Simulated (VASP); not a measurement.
# Ni (P2_1/m) in VASP: a series of runs, part 2 of 2

VASP 6.6.1. The steps go on from the part before.

## (3) Single point, LDA (atoms displaced along several vibrational modes)

File INCAR:

```
SYSTEM = Ni
PREC = Accurate
ENCUT = 520
EDIFF = 1E-6
ISMEAR = 0
SIGMA = 0.15
LREAL = .False.
LASPH = .True.
NELM = 100
ALGO = Fast
ISIF = 2
LWAVE = .False.
LCHARG = .False.
NBANDS = 17
```

File KPOINTS:

```
regular mesh
0
Gamma
  20 20 12
  0 0 0
```

File POSCAR:

```
Ni
1.0
   -1.3590661858      1.3590661858      1.3590661858
    1.3590661858     -1.3590661858      1.3590661858
    2.7181323716      2.7181323716      0.0000000000
Ni
2
Direct
   -0.0306195343     -0.0937305538      0.0000000000
    0.5306195343      0.5937305538      0.5000000000
```

Potentials or basis: VASP PAW LDA potentials, release 64 (Ni).

Run with:

```bash
$ cat potpaw_LDA.64/Ni/POTCAR > POTCAR
$ mpirun -np 1 vasp_std > vasp.out
```

OUTCAR:

```text
SYSTEM = Ni
   PREC = Accurate
   ENCUT = 520
   EDIFF = 1E-6
   ISMEAR = 0
   LREAL = .False.
   LASPH = .True.
   NELM = 100
   ISIF = 2

 ion  position               nearest neighbor table
   1  0.969  0.906  0.000-   2 2.19   2 2.19   2 2.57   2 2.57   2 2.58   2 2.58   2 2.91   2 2.91

   2  0.531  0.594  0.500-   1 2.19   1 2.19   1 2.57   1 2.57   1 2.58   1 2.58   1 2.91   1 2.91

  LATTYP: Found a base centered orthorhombic cell.
 ALAT       =     2.7181323716
 B/A-ratio  =     1.4142135624
 C/A-ratio  =     1.4142135624

  Lattice vectors:

 A1 = (  -1.3590661858,   1.3590661858,   1.3590661858)
 A2 = (   1.3590661858,  -1.3590661858,   1.3590661858)
 A3 = (   2.7181323716,   2.7181323716,   0.0000000000)

Analysis of symmetry for initial positions (statically):
=====================================================================
 Subroutine PRICEL returns:
 Original cell was already a primitive cell.

 Routine SETGRP: Setting up the symmetry group for a
 base centered orthorhombic supercell.

 Subroutine GETGRP returns: Found  4 space group operations
 (whereof  2 operations were pure point group operations)
 out of a pool of  8 trial point group operations.

[... 166 lines left out ...]
 E-fermi :  10.1034     XC(G=0): -14.0747

 val. band max:       10.1032888967   @ k =  -0.4000   0.0500   0.4167
 cond. band min:      10.1034994129   @ k =  -0.4000   0.2000   0.3333
 fundamental gap:      0.0002105162
 Fermi energy:        10.1033722682

 k-point     1 :       0.0000    0.0000    0.0000
  band No.  band energies     occupation
      1       0.7188      2.00000
      2       5.3254      2.00000
      3       7.0382      2.00000
      4       7.5010      2.00000
      5       7.9252      2.00000
      6       8.1558      2.00000
[... 457 lines left out ...]
      4       7.7042      2.00000
      5       7.9263      2.00000
      6       8.1328      2.00000
[... 9 lines left out ...]
     16      35.0719      0.00000
     17      35.8692      0.00000

 [... further k-points ...]

------------------------ aborting loop because EDIFF is reached ----------------------------------------

  FORCE on cell =-STRESS in cart. coord.  units (eV):
  Direction    XX          YY          ZZ          XY          YZ          ZX
  --------------------------------------------------------------------------------------
  -------------------------------------------------------------------------------------
  Total        1.3150654      1.3150654     -0.2361637      0.8016876      0.3259622     -0.3259622
  in kB      104.9170658    104.9170658    -18.8413453     63.9593334     26.0055482    -26.0055463
  external PRESSURE =      63.6642621 kB  Pullay stress =       0.0000000 kB

 VOLUME and BASIS-vectors are now :
 -----------------------------------------------------------------------------
  energy-cutoff  :      520.00
  volume of cell :       20.08
      direct lattice vectors                 reciprocal lattice vectors
    -1.359066186  1.359066186  1.359066186    -0.183949835  0.183949835  0.367899669
     1.359066186 -1.359066186  1.359066186     0.183949835 -0.183949835  0.367899669
     2.718132372  2.718132372  0.000000000     0.183949835  0.183949835  0.000000000

 POSITION                                       TOTAL-FORCE (eV/Angst)
 -----------------------------------------------------------------------------------
     -0.08577      0.08577      2.54913        -0.125513      0.125513      1.391727
      1.44484      1.27329      1.52807         0.125513     -0.125513     -1.391727
 -----------------------------------------------------------------------------------
    total drift:                                0.000000      0.000000      0.000000

  FREE ENERGIE OF THE ION-ELECTRON SYSTEM (eV)
  ---------------------------------------------------
  free  energy   TOTEN  =       -12.7293784922 eV

  energy  without entropy=      -12.6801848372  energy(sigma->0) =      -12.70478166
```

OSZICAR:

```text
N       E                     dE             d eps       ncg     rms          rms(c)
DAV:   1     0.870068279833E+02    0.87007E+02   -0.90342E+03 50020   0.172E+03
DAV:   2    -0.115424936039E+02   -0.98549E+02   -0.92949E+02 48205   0.259E+02
DAV:   3    -0.147640738583E+02   -0.32216E+01   -0.31442E+01 53560   0.617E+01
DAV:   4    -0.148057863934E+02   -0.41713E-01   -0.41694E-01 59783   0.595E+00
DAV:   5    -0.148067523048E+02   -0.96591E-03   -0.96587E-03 54744   0.834E-01    0.151E+01
RMM:   6    -0.132596049852E+02    0.15471E+01   -0.91775E+00 55287   0.414E+01    0.797E+00
RMM:   7    -0.127894656457E+02    0.47014E+00   -0.15413E+00 54568   0.181E+01    0.336E+00
RMM:   8    -0.127329537595E+02    0.56512E-01   -0.48304E-02 63235   0.209E+00    0.654E-01
RMM:   9    -0.127294879968E+02    0.34658E-02   -0.85581E-03 59626   0.132E+00    0.180E-01
RMM:  10    -0.127294348970E+02    0.53100E-04   -0.23501E-03 67400   0.349E-01    0.948E-02
RMM:  11    -0.127293542945E+02    0.80603E-04   -0.48499E-04 57441   0.263E-01    0.833E-03
RMM:  12    -0.127293791670E+02   -0.24873E-04   -0.23582E-04 76212   0.971E-02    0.139E-02
RMM:  13    -0.127293801825E+02   -0.10155E-05   -0.88212E-06 52213   0.233E-02    0.163E-02
RMM:  14    -0.127293785791E+02    0.16034E-05   -0.26608E-06 34259   0.184E-02    0.830E-03
RMM:  15    -0.127293784922E+02    0.86947E-07   -0.93870E-07 28452   0.766E-03
   1 F= -.12729378E+02 E0= -.12704782E+02  d E =-.491937E-01
```

stdout:

```text
POSCAR found type information on POSCAR Ni
 POSCAR found :  1 types and       2 ions
 scaLAPACK will be used
 LDA part: xc-table for (Slater(with rela. corr.)+CA(PZ))
 , standard interpolation
 POSCAR, INCAR and KPOINTS ok, starting setup
 FFT: planning ... GRIDC
 FFT: planning ... GRID_SOFT
 FFT: planning ... GRID
 WAVECAR not read
 entering main loop
WARNING in EDDRMM: call to ZHEGV failed, returncode =   8  4     17
WARNING in EDDRMM: call to ZHEGV failed, returncode =   8  4     16
WARNING in EDDRMM: call to ZHEGV failed, returncode =   8  4     16
WARNING in EDDRMM: call to ZHEGV failed, returncode =   8  4     16
WARNING in EDDRMM: call to ZHEGV failed, returncode =   8  4     14
WARNING in EDDRMM: call to ZHEGV failed, returncode =   8  4     16
WARNING in EDDRMM: call to ZHEGV failed, returncode =   8  4     16
WARNING in EDDRMM: call to ZHEGV failed, returncode =   8  4     15
WARNING in EDDRMM: call to ZHEGV failed, returncode =   6  3     17
WARNING in EDDRMM: call to ZHEGV failed, returncode =   6  3     16
WARNING in EDDRMM: call to ZHEGV failed, returncode =   6  3     17
```

Run time: 10 min. Hardware: 1 thread of Intel Xeon 8259CL, shared host; peak memory 0.47 GiB.

Results:

| Item | Value |
| --- | --- |
| Free energy | -12.7294 eV |
| Pressure | 6.4 GPa |
| Largest force | 1.403 eV/Å |
| Band gap on the k mesh | zero (bands 10 and 11 overlap by 0.87 eV) |

Forces on the atoms (eV/Å):
```
Ni  -0.126  0.126  1.392
Ni   0.126 -0.126 -1.392
```

Caveat: the cell differs from its parent crystal (atoms displaced along several vibrational modes); the stress differs along the axes, from -2 to 10 GPa; the run has no spin polarisation; forces of over 1 eV/Å act on the atoms, so gaps and moduli don't describe the material at rest. Spin polarisation is off, so any magnetic state and its effect on volume and gap are missing.
